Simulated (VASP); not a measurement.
**CoSi (WC type): relaxation of shape and atoms at fixed volume with PBE**

CoSi (WC type):

```
CELL_PARAMETERS angstrom
2.75722 0.00000 0.00000
-1.37861 2.38782 0.00000
0.00000 0.00000 2.08759
ATOMIC_POSITIONS crystal
Co 0.00000 0.00000 0.00000
Si 0.33333 0.66667 0.50000
```

```yaml
Program: VASP 6.6.1
Task: relaxation of shape and atoms at fixed volume
Functional: PBE
Potentials_or_basis: VASP PAW PBE potentials, release 64 (Co, Si)
Cutoff: 600 eV
k_mesh: 16 × 16 × 14
Occupations: fermi-dirac, width 0.05 eV
Spin: no spin polarisation
Dipole_correction: no
Further_INCAR_settings: ALGO = Normal; EDIFF = 1e-07; IBRION = 2; EDIFFG = -0.005; NSW = 50; ISIF = 4
```

```
Energy gained by relaxing : 1561.2 meV/atom
Ionic steps               : 10
Pressure after relaxing   : 288.9 GPa
Band gap on the k mesh    : zero (an odd number of electrons rules out a gap without spin polarisation)
```

Step by step:
| step | energy change (eV) | largest force (eV/Å) | pressure (GPa) | volume (Å³) |
| --- | --- | --- | --- | --- |
| 1 | 0.0000 | 0.0000 | 398.02 | 13.74 |
| 2 | -1.1082 | 0.0000 | 350.93 | 13.74 |
| 3 | -0.7274 | 0.0000 | 303.61 | 13.74 |
| 4 | -2.2665 | 0.0000 | 320.55 | 13.74 |
| 5 | -3.0809 | 0.0000 | 285.24 | 13.74 |
| 6 | -3.1178 | 0.0000 | 290.38 | 13.74 |
| 7 | -3.1223 | 0.0000 | 289.04 | 13.74 |
| 8 | -3.1196 | 0.0000 | 287.81 | 13.74 |
| 9 | -3.1179 | 0.0000 | 290.37 | 13.74 |
| 10 | -3.1223 | 0.0000 | 288.87 | 13.74 |

Final structure:
```cif
data_structure
_symmetry_space_group_name_H-M 'P 1'
_symmetry_Int_Tables_number 1
_cell_length_a 2.2254
_cell_length_b 2.2254
_cell_length_c 3.2045
_cell_angle_alpha 90.000
_cell_angle_beta 90.000
_cell_angle_gamma 120.000
_cell_volume 13.74
loop_
_atom_site_label
_atom_site_type_symbol
_atom_site_fract_x
_atom_site_fract_y
_atom_site_fract_z
_atom_site_occupancy
Co1 Co 0.00000 0.00000 0.00000 1
Si1 Si 0.33333 0.66667 0.50000 1
```

Levels at points of the mesh, in eV from the Fermi level:
```csv
k point,band 5,band 6,band 7,band 8,band 9,band 10
"(0.00, 0.00, 0.00)",-3.46,-1.82,-1.82,4.07,14.25,14.25
"(0.50, 0.00, 0.00)",-2.82,0.19,1.63,3.67,6.13,8.26
"(0.00, 0.00, 0.50)",-3.44,-2.10,-2.10,9.56,15.57,15.57
"(0.50, 0.00, 0.50)",-3.30,-3.23,0.19,1.18,5.48,10.32
```

Run time: 120 s on 1 thread of Intel(R) Xeon(R) Platinum 8488C (Sapphire Rapids), with other jobs on the host, peak memory 0.18 GiB.

Caveat: a cell axis changed by over 15 % at a fixed basis, so the end point is rough; the run has no spin polarisation. Spin polarisation is off, so any magnetic state and its effect on volume and gap are missing.
